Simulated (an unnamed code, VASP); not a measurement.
## TiSnTe3: VASP beside the unnamed code

The input INCAR:

```
SYSTEM = TiSnTe3
ALGO = Normal
EDIFF = 1E-6
EDIFFG = -0.04
ENCUT = 600
GGA = PE
IBRION = 2
ISIF = 3
ISMEAR = 0
LASPH = .True.
LCHARG = .False.
LREAL = .False.
LWAVE = .False.
NELM = 100
NSW = 90
PREC = Accurate
SIGMA = 0.1
```

KPOINTS

```
k-points
0
Gamma
  4 4 4
  0 0 0
```

File POSCAR:

```
TiSnTe3
1.0
    5.2443586700      0.0000000000      0.0000000000
    0.0000000000      5.2443586700      0.0000000000
    0.0000000000      0.0000000000      5.2443586700
Ti Sn Te
1 1 3
Direct
    0.0000000000      0.0000000000      0.0000000000
    0.5000000000      0.5000000000      0.5000000000
    0.0000000000      0.5000000000      0.5000000000
    0.5000000000      0.5000000000      0.0000000000
    0.5000000000      0.0000000000      0.5000000000
```

Input for the unnamed code:

```yaml
crystal:
  lattice:
    - [5.24435867, 0.0, 0.0]
    - [0.0, 5.24435867, 0.0]
    - [0.0, 0.0, 5.24435867]
  atoms:
    - { symbol: Ti, position: [0.0, 0.0, 0.0] }
    - { symbol: Sn, position: [0.5, 0.5, 0.5] }
    - { symbol: Te, position: [0.0, 0.5, 0.5] }
    - { symbol: Te, position: [0.5, 0.5, 0.0] }
    - { symbol: Te, position: [0.5, 0.0, 0.5] }
basis:
  ecutwfc: 420
kpoints:
  mp_grid: { grid: [4, 4, 4] }
hamiltonian:
  xc: pbe
scf:
  occupations: { method: gaussian, width: 0.1 }
  lower_state_search: "off"
output:
  forces: true
  stress: true
  eigenvalues: true
relax:
  adjacent_minimum: "off"
  f_tol: 0.04
  max_steps: 70
  cell: { stress_tol: 0.4 }
```

Change from the starting cell: species swapped into the EuBPd3 type (Pm-3m, No. 221).

Alike in both runs: task relaxation of cell and atoms; functional PBE; k mesh 4 × 4 × 4; occupations gaussian, width 0.1 eV; no spin polarisation.

|  | VASP | unnamed code |
| --- | --- | --- |
| version | VASP 6.6.1 | unnamed code |
| potentials or method | VASP PAW PBE potentials, release 64 (Ti_sv, Sn_d, Te), cutoff 600 eV | scalar-relativistic, plane waves, PAW |
| valence electrons in the cell | 44 | 74 |

VASP gave:

- gap on the k mesh at the Fermi level, each at its own relaxed structure (eV): none
- relaxed volume (Å³/atom): 35.36
- relaxed cell length with the largest relative difference (Å): 5.613

Problem. Estimate the unnamed code's values.

Solution. gap on the k mesh at the Fermi level, each at its own relaxed structure (eV): none; relaxed volume (Å³/atom): 35.28; relaxed cell length with the largest relative difference (Å): 5.608.

A gap of «none» marks a metal or a gap that the smearing closes. VASP's potentials hold 44 valence electrons a cell and the unnamed code's 74, so a difference there can come from the potentials and not from the codes.

Spin-orbit coupling is off throughout. Noted on VASP's run: the volume moved by over 15 %; too few bands were computed for a metal, which touches its energy and stress.

Run times:

- unnamed code: 19 s of wall time on 1 thread of an Arm Neoverse V2, started by `dft run input.yaml --threads 1 --pin off --max-ram 2560MiB --backend cpu --events-out ev --progress --plain --runs-dir out`.

Each time is that of a single run on a host shared with other jobs, which can slow it. The unnamed code's time covers its whole relaxation, of 5 steps. The unnamed code was a development build.
